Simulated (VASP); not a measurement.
# Al2O3 (R3m) in VASP: a series of runs

The runs below take Al2O3 through single point, with BLYP, LDA.

Program: VASP 6.6.1. These are calculated values, not measurements. Logs are shortened: lines on timing, memory, paths and dates and some standing lists are left out, and cuts for length are marked.

**1. The cell of the first run**

Symmetry: R3m, No. 160, trigonal system. Conventional cell: a = 3.002 Å, b = 3.002 Å, c = 17.300 Å, α = 90.00°, β = 90.00°, γ = 120.00°. Al (site symmetry 3m) has 6 O at 1.96 to 1.98 Å within 2.6 Å. Within 2.3 Å of Al (site symmetry 3m) lie 5 O at 1.73 to 1.96 Å. Within 2.3 Å of O (site symmetry 3m) lie 3 Al at 1.73 Å. O (site symmetry 3m) has 4 Al at 1.92 to 1.98 Å and 6 O at 2.56 to 2.61 Å within 2.7 Å. O (site symmetry 3m) has 4 Al at 1.96 Å and 6 O at 2.56 to 2.60 Å within 2.6 Å.

**2. Single point, BLYP**

INCAR

```
PREC = Accurate
ENCUT = 600
EDIFF = 1E-6
ISMEAR = 0
SIGMA = 0.01
LREAL = F
LASPH = T
NELM = 120
ALGO = Normal
ISIF = 2
LWAVE = F
LCHARG = T
GGA = B5
ALDAX = 1.0
AGGAX = 1.0
AGGAC = 1.0
ALDAC = 0.0
LELF = T
LVHAR = T
NBANDS = 20
GGA_COMPAT = F
```

KPOINTS

```
regular mesh
0
Gamma
  8 8 8
```

POSCAR

```
Al2O3
1.0
    1.5008432500      0.8665122500      5.7667137800
   -1.5008432500      0.8665122500      5.7667137800
    0.0000000000     -1.7330245100      5.7667137800
Al O
2 3
Direct
    0.8070612800      0.8070612800      0.8070612800
    0.3067396100      0.3067396100      0.3067396100
    0.9718274100      0.9718274100      0.9718274100
    0.4178758700      0.4178758700      0.4178758700
    0.1934948100      0.1934948100      0.1934948100
```

Potentials or basis: VASP PAW PBE potentials, release 64 (Al, O).

Launch:

```bash
> cat potpaw_PBE.64/Al/POTCAR potpaw_PBE.64/O/POTCAR > POTCAR
> mpirun -np 1 vasp_std > vasp.out
```

OUTCAR:

```text
PREC = Accurate
   ENCUT = 600
   EDIFF = 1E-6
   ISMEAR = 0
   LREAL = F
   LASPH = T
   NELM = 120
   ISIF = 2
   GGA = B5

 ion  position               nearest neighbor table
   1  0.807  0.807  0.807-   5 1.96   5 1.96   5 1.96   4 1.98   4 1.98   4 1.98   2 3.36   2 3.36
                             2 3.36
   2  0.307  0.307  0.307-   3 1.73   3 1.73   3 1.73   4 1.92   5 1.96   1 3.36   1 3.36   1 3.36

   3  0.972  0.972  0.972-   2 1.73   2 1.73   2 1.73
   4  0.418  0.418  0.418-   2 1.92   1 1.98   1 1.98   1 1.98
   5  0.193  0.193  0.193-   2 1.96   1 1.96   1 1.96   1 1.96

  LATTYP: Found a trigonal (rhomboedric) cell.
 ALAT       =     6.0214916558
 COS(alpha) =     0.8757511180

  Lattice vectors:

 A1 = (   1.5008432500,   0.8665122500,   5.7667137800)
 A2 = (  -1.5008432500,   0.8665122500,   5.7667137800)
 A3 = (   0.0000000000,  -1.7330245100,   5.7667137800)

Analysis of symmetry for initial positions (statically):
=====================================================================
 Subroutine PRICEL returns:
 Original cell was already a primitive cell.

 Routine SETGRP: Setting up the symmetry group for a
 trigonal (rhombohedral) supercell.

 Subroutine GETGRP returns: Found  6 space group operations
 (whereof  6 operations were pure point group operations)
 out of a pool of 12 trial point group operations.

The static configuration has the point symmetry C_3v.

Analysis of symmetry for dynamics (positions and initial velocities):
=====================================================================
 Subroutine PRICEL returns:
 Original cell was already a primitive cell.

 Routine SETGRP: Setting up the symmetry group for a
 trigonal (rhombohedral) supercell.

 Subroutine GETGRP returns: Found  6 space group operations
 (whereof  6 operations were pure point group operations)
 out of a pool of 12 trial point group operations.

The dynamic configuration has the point symmetry C_3v.

 Subroutine INISYM returns: Found  6 space group operations
 (whereof  6 operations are pure point group operations),
 and found     1 'primitive' translations

----------------------------------------------------------------------------------------

[... 95 lines left out ...]
   LASPH  =      T    aspherical Exc in radial PAW
   ENCUT  =  600.0 eV  44.10 Ry    6.64 a.u.  12.03 12.03 12.03*2*pi/ulx,y,z
   NELM   =    120;   NELMIN=  2; NELMDL= -5     # of ELM steps
   EDIFF  = 0.1E-05   stopping-criterion for ELM
   LREAL  =      F    real-space projection
   EDIFFG = 0.1E-04   stopping-criterion for IOM
   NSW    =      0    number of steps for IOM
   IBRION =     -1    ionic relax: 0-MD 1-quasi-New 2-CG
   NFREE  =      0    steps in history (QN), initial steepest desc. (CG)
   ISIF   =      2    stress and relaxation
   ISYM   =      2    0-nonsym 1-usesym 2-fastsym
   POTIM  = 0.5000    time-step for ionic-motion
   TEBEG  =    0.0;   TEEND  =   0.0 temperature during run
   PSTRESS=    0.0 pullay stress
   NELECT =      24.0000    total number of electrons
   NUPDOWN=      -1.0000    fix difference up-down
   EMIN   =  10.00;   EMAX   =-10.00  energy-range for DOS
   EFERMI =   0.00;   METHOD = LEGACY
   ISMEAR =     0;   SIGMA  =   0.01  broadening in eV -4-tet -1-fermi 0-gaus
   EFERMI_NEDOS =   21; number of points for ismear=-14 and -15
   IALGO  =     38    algorithm
   IMIX   =      4    mixing-type and parameters
     AMIX     =   0.40;   BMIX     =  1.00
     AMIX_MAG =   1.60;   BMIX_MAG =  1.00
  volume/ion in A,a.u.               =       9.00        60.73
  Fermi-wavevector in a.u.,A,eV,Ry     =   1.327645  2.508886 23.982196  1.762642
  Thomas-Fermi vector in A             =   2.456942
   LORBIT       =      0    0 simple, 1 ext, 2 COOP (PROOUT), +10 PAW based schemes
   GGA     = B5    functional components
   LHFCALC =     F    Hartree Fock is set to
   AEXX    =    0.0000 exact exchange contribution
   IVDW    =     0    specifies the selected vdW correction
   LEPSILON=     F    determine dielectric tensor
   LRPA    =     F    only Hartree local field effects (RPA)
 non-spin polarized calculation
 Gauss-broadening in eV      SIGMA  =   0.01
  energy-cutoff  :      600.00
  volume of cell :       45.00
 maximum number of plane-waves:      1522
   NGX = 23   NGY = 23   NGZ = 23

 number of electron      24.0000000 magnetization

 Free energy of the ion-electron system (eV)
  ---------------------------------------------------
  ext. energy  EPLUGINS =         0.00000000
  ---------------------------------------------------
  free energy    TOTEN  =       -35.24728813 eV

  energy without entropy =      -35.24728813  energy(sigma->0) =      -35.24728813

 E-fermi :   6.7388     XC(G=0): -10.8088

 val. band max:        6.6492624432   @ k =   0.0000   0.0000   0.0000
 cond. band min:      11.2309228432   @ k =   0.0000   0.0000   0.0000
 fundamental gap:      4.5816604000
 Fermi energy:         6.7387573971

 k-point     1 :       0.0000    0.0000    0.0000
  band No.  band energies     occupation
      1     -13.0846      2.00000
      2     -11.3196      2.00000
      3     -10.1694      2.00000
      4       1.7205      2.00000
      5       2.2699      2.00000
      6       2.7793      2.00000
[... 541 lines left out ...]
     19      21.1391      0.00000
     20      21.4425      0.00000

 [... further k-points ...]

------------------------ aborting loop because EDIFF is reached ----------------------------------------

  FORCE on cell =-STRESS in cart. coord.  units (eV):
  Direction    XX          YY          ZZ          XY          YZ          ZX
  --------------------------------------------------------------------------------------
  -------------------------------------------------------------------------------------
  Total        3.3437258      3.3437258      3.1114569      0.0000000     -0.0000000      0.0000000
  in kB      119.0560708    119.0560705    110.7859486      0.0000000     -0.0000001      0.0000000
  external PRESSURE =     116.2993633 kB  Pullay stress =       0.0000000 kB

 VOLUME and BASIS-vectors are now :
 -----------------------------------------------------------------------------
  energy-cutoff  :      600.00
  volume of cell :       45.00
      direct lattice vectors                 reciprocal lattice vectors
     1.500843250  0.866512250  5.766713780     0.333146050  0.192341962  0.057802996
    -1.500843250  0.866512250  5.766713780    -0.333146050  0.192341962  0.057802996
     0.000000000 -1.733024510  5.766713780     0.000000000 -0.384683923  0.057802996

 POSITION                                       TOTAL-FORCE (eV/Angst)
 -----------------------------------------------------------------------------------
      0.00000     -0.00000     13.96227         0.000000      0.000000     -0.028849
      0.00000     -0.00000      5.30664         0.000000      0.000000     -0.002137
      0.00000     -0.00000     16.81275         0.000000     -0.000000      0.006222
      0.00000     -0.00000      7.22931         0.000000      0.000000     -0.036654
      0.00000     -0.00000      3.34749         0.000000     -0.000000      0.061418
 -----------------------------------------------------------------------------------
    total drift:                                0.000000     -0.000000     -0.000064

  FREE ENERGIE OF THE ION-ELECTRON SYSTEM (eV)
  ---------------------------------------------------
  free  energy   TOTEN  =       -35.2472881264 eV

  energy  without entropy=      -35.2472881264  energy(sigma->0) =      -35.24728813
```

stdout:

```text
POSCAR found type information on POSCAR AlO
 POSCAR found :  2 types and       5 ions
 scaLAPACK will be used
 -----------------------------------------------------------------------------
|                                                                             |
|                                                                             |
|     You enforced a specific xc type in the INCAR file but a different       |
|     I HOPE YOU KNOW WHAT YOU ARE DOING!                                     |
|                                                                             |
 -----------------------------------------------------------------------------

 LDA part: xc-table for (Slater(with rela. corr.)+VWN5), standard interpolation
 POSCAR, INCAR and KPOINTS ok, starting setup
 FFT: planning ... GRIDC
 FFT: planning ... GRID_SOFT
 FFT: planning ... GRID
 WAVECAR not read
 entering main loop
```

Run time: 6.8 min. Hardware: 1 thread of Intel Xeon 8259CL, shared host; peak memory 0.32 GiB.

Results:

- Free energy: -35.2473 eV
- Pressure: 11.6 GPa
- Largest force: 0.061 eV/Å
- Band gap on the k mesh: 4.58 eV

Forces in eV/Å, atoms in the order of the input:
```
Al   0.000  0.000 -0.029
Al   0.000  0.000 -0.002
O    0.000  0.000  0.006
O    0.000  0.000 -0.037
O    0.000  0.000  0.061
```

Caveat: the cell stands under pressure; the PAW data sets were made with another functional, which shifts forces and pressure a little. A k mesh can miss the band edges.

**3. Single point, LDA**

INCAR

```
SYSTEM = Al2O3
ALGO = Normal
EDIFF = 1E-6
ENCUT = 600
GGA = CA
GGA_COMPAT = .False.
ISIF = 2
ISMEAR = 0
LASPH = .True.
LCHARG = .True.
LELF = .True.
LREAL = .False.
LVHAR = .True.
LWAVE = .False.
NBANDS = 20
NELM = 120
PREC = Accurate
SIGMA = 0.01
```

KPOINTS

```
k-points
0
Gamma
  8 8 8
  0 0 0
```

POSCAR is that of step 2.

Potentials or basis: VASP PAW LDA potentials, release 64 (Al, O).

Launch:

```bash
> cat potpaw_LDA.64/Al/POTCAR potpaw_LDA.64/O/POTCAR > POTCAR
> mpirun -np 1 vasp_std > vasp.out
```

Wall time 6.5 min (1 thread of Intel Xeon 8259CL, shared host); peak memory 0.27 GiB.

Results (log left out):

```yaml
Free_energy: -40.9705 eV
Pressure: -3.4 GPa
Largest_force: 0.020 eV/Å
Band_gap_on_the_k_mesh: 4.22 eV
```

Forces in eV/Å, atoms in the order of the input:
```
Al   0.000  0.000 -0.020
Al   0.000  0.000  0.002
O    0.000  0.000 -0.002
O    0.000  0.000  0.015
O    0.000  0.000  0.005
```

Stress tensor (GPa, compression positive):
```
-2.92  0.00  0.00
 0.00 -2.92  0.00
 0.00  0.00 -4.29
```

Levels at points of the mesh, in eV from the valence-band top:
```
           k point  band 9  band 10  band 11  band 12  band 13  band 14  band 15  band 16
(0.00, 0.00, 0.00)   -1.93    -1.04    -1.04     0.00     4.22     7.51     7.68    12.22
(0.50, 0.00, 0.00)   -2.95    -2.39    -1.16    -0.90     6.71     7.91     9.42    11.35
(0.50, 0.50, 0.00)   -2.60    -2.40    -1.45    -1.21     6.52     7.99     8.99    11.64
(0.50, 0.50, 0.50)   -1.86    -1.80    -1.10    -1.10     5.67     6.38     7.45    12.15
```

Caveat: the cell stands under tension.
